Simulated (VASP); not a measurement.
A run of VASP 6.6.1 is set up as follows.

The input INCAR:

```
SYSTEM = MgO
PREC = Accurate
ENCUT = 520
EDIFF = 1E-6
ISMEAR = 0
SIGMA = 0.05
LREAL = .FALSE.
LASPH = .TRUE.
NELM = 120
ALGO = Normal
ISIF = 2
LWAVE = .FALSE.
LCHARG = .FALSE.
LDIPOL = .TRUE.
IDIPOL = 3
DIPOL = 0.5 0.5 0.341
GGA = PE
NBANDS = 26
GGA_COMPAT = .FALSE.
NELMDL = -8
```

Contents of KPOINTS:

```
regular mesh
0
G
  12 12 1
  0 0 0
```

File POSCAR:

```
MgO
1.0
    3.0083412158      0.0000000000      0.0000000000
    0.0000000000      3.0083412158      0.0000000000
    0.0000000000      0.0000000000     26.9335553638
Mg O
4 4
Direct
    0.0000000000      0.0000000000      0.2236253163
    0.5000000000      0.5000000000      0.3015393876
    1.0000000000      1.0000000000      0.3806997330
    0.5000000000      0.5000000000      0.4598749109
    0.5000000000      0.5000000000      0.2218002943
    0.0000000000      1.0000000000      0.3018417584
    0.5000000000      0.5000000000      0.3806778979
    0.0000000000      1.0000000000      0.4596567248
```

Potentials or basis: VASP PAW PBE potentials, release 64 (Mg, O).

The run is started by

```console
$ cat potpaw_PBE.64/Mg/POTCAR potpaw_PBE.64/O/POTCAR > POTCAR
$ mpirun -np 1 vasp_std > vasp.out
```

**Question.** What does it give for the band gap on the k mesh?

**Answer.** 3.23 eV.

**Question.** Predict the largest force.

**Answer.** 0.534 eV/Å.

Forces on the atoms (eV/Å):
```
Mg   0.000  0.000  0.028
Mg   0.000  0.000  0.007
Mg   0.000  0.000  0.002
Mg   0.000  0.000 -0.534
O    0.000  0.000 -0.002
O    0.000  0.000 -0.002
O    0.000  0.000  0.009
O    0.000  0.000  0.492
```

The PBE single point behind this (8 atoms in its input) took 7.4 min of wall time on one MPI rank of Intel Xeon 8481C. The host was shared with other jobs.
